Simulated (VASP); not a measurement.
A run of VASP 6.6.1:

The input INCAR:

```
PREC = Accurate
ENCUT = 600
EDIFF = 1E-7
ISMEAR = 0
SIGMA = 0.05
LREAL = False
LASPH = True
NELM = 100
ALGO = Normal
ISIF = 4
LWAVE = False
LCHARG = False
GGA = PE
IBRION = 2
NSW = 60
EDIFFG = -0.01
```

The input KPOINTS:

```
Automatic mesh
0
Gamma
  10 10 4
```

The input POSCAR:

```
AcTe
1.0
    4.4104406351      0.0000000000      0.0000000000
   -2.2052203175      3.8195536319      0.0000000000
    0.0000000000      0.0000000000      9.0043175467
Ac Te
2 2
Direct
    0.0000000000      0.0000000000      0.0000000000
    0.0000000000      0.0000000000      0.5000000000
    0.3333333333      0.6666666667      0.2500000000
    0.6666666667      0.3333333333      0.7500000000
```

Potentials or basis: VASP PAW PBE potentials, release 64 (Ac, Te).

The run is started by

```bash
$ cat potpaw_PBE.64/Ac/POTCAR potpaw_PBE.64/Te/POTCAR > POTCAR
$ mpirun -np 1 vasp_std > vasp.out
```

Hardware: 1 thread of Intel(R) Xeon(R) 6975P-C (Granite Rapids), on a shared host.

**Question.** How long does it take, and how much memory?

**Answer.** It took 7.3 min on 1 thread of Intel(R) Xeon(R) 6975P-C (Granite Rapids), with other jobs on the host, peak memory 0.42 GiB. Counts: scf iterations 68, k points 42, ion steps 7.
